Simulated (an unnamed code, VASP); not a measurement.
This is a calculation of HfGe for VASP 6.6.1.

The input POSCAR:

```
HfGe
1.0
    3.2196660000      0.0000000000      0.0000000000
    0.0000000000      3.2196660000      0.0000000000
    0.0000000000      0.0000000000      4.1084277000
Hf Ge
1 1
Direct
    0.5000000000      0.5000000000      0.0000000000
    0.0000000000      0.0000000000      0.0000000000
```

INCAR.step1

```
  PREC = Accurate
  ENCUT = 620
  EDIFF = 1E-5
  ISMEAR = -1
  SIGMA = 0.05
  LREAL = False
  LASPH = True
  NELM = 120
  ALGO = Normal
  LWAVE = True
  LCHARG = False
  GGA = PE
  NBANDS = 19
  GGA_COMPAT = False
  IBRION = 2
  ISIF = 3
  EDIFFG = -0.005
  NELMIN = 4
  NSW = 100
  KPAR = 8
```

Contents of INCAR.step2:

```
  PREC = Accurate
  ENCUT = 620
  EDIFF = 1E-7
  ISMEAR = -1
  SIGMA = 0.05
  LREAL = False
  LASPH = True
  NELM = 120
  ALGO = Normal
  ISIF = 3
  LWAVE = False
  LCHARG = False
  GGA = PS
  LHFCALC = True
  AEXX = 0.25
  HFSCREEN = 0.207
  PRECFOCK = Normal
  IBRION = 2
  NSW = 60
  EDIFFG = -0.01
  ISTART = 1
  GGA_COMPAT = False
  NELMIN = 4
  KPAR = 8
```

Contents of KPOINTS:

```
Automatic mesh
0
Gamma
  4 4 4
```

Potentials or basis: VASP PAW PBE potentials, release 64 (Hf_pv, Ge_d).

Launch:

```console
$ cat potpaw_PBE.64/Hf_pv/POTCAR potpaw_PBE.64/Ge_d/POTCAR > POTCAR
$ cp INCAR.step1 INCAR
$ mpirun -np 8 vasp_std > vasp.out
$ cp INCAR.step2 INCAR
$ mpirun -np 8 vasp_std > vasp.out
```

**Question.** Translate it to the unnamed code. Potentials there: unnamed-code PAW.

**Answer.** As run (the cutoff follows the program's own potentials):

The input input.yaml:

```yaml
crystal:
  lattice:
    - [3.219666, 0.0, 0.0]
    - [0.0, 3.219666, 0.0]
    - [0.0, 0.0, 4.1084277]
  atoms:
    - { symbol: Hf, position: [0.5, 0.5, 0.0] }
    - { symbol: Ge, position: [0.0, 0.0, 0.0] }
hamiltonian:
  xc:
    exchange: hjs_pbesol
    correlation: pbesol
    exx: { coeff: 0.25, omega: 0.207 }
  pseudopotentials: { kind: paw }
kpoints:
  mp_grid: { grid: [4, 4, 4] }
scf:
  occupations: { method: fermi_dirac, width: 0.05 }
output:
  forces: true
  stress: true
  eigenvalues: true
relax:
  f_tol: 0.01
  max_steps: 40
  cell: { stress_tol: 0.05 }
```

Potentials or basis: unnamed-code PAW.

Command:

```sh
$ dft run input.yaml --threads 2 --pin off --max-ram 5632MiB --backend cpu --events-out ev --progress --plain --runs-dir out
```

Both were run:

|  | VASP | unnamed code | unnamed code less VASP |
| --- | --- | --- | --- |
| gap on the k mesh at the Fermi level, each at its own relaxed structure (eV) | none | none | - |
| relaxed volume (Å³/atom) | 21.66 | 21.89 | +0.226 |
| relaxed length of the cell vector where the two differ most in proportion (Å) | 3.131 | 3.143 | +0.0122 |

VASP's potentials were made for PBE, not for PBEsol-based screened hybrid with 25 % exact exchange. A gap of «none» marks a metal or a gap that the smearing closes. VASP's potentials hold 24 valence electrons a cell and the unnamed code's 40, so a difference there can come from the potentials and not from the codes.

The k mesh is coarse, so the values compare programs but aren't converged. Neither program's run includes spin-orbit coupling. Noted on the unnamed code's run: the plane-wave basis is chosen anew once the cell has moved, so the energies of steps on either side of that aren't comparable.

Time and hardware:

- unnamed code: 6.3 min of wall time on 2 threads of an Intel Xeon Platinum 8175M (Skylake/Cascade Lake), started by `dft run input.yaml --threads 2 --pin off --max-ram 5632MiB --backend cpu --events-out ev --progress --plain --runs-dir out`.

Each time is that of a single run on a host shared with other jobs, which can slow it. The unnamed code's time covers its whole relaxation, of 18 steps. The unnamed code was a development build.
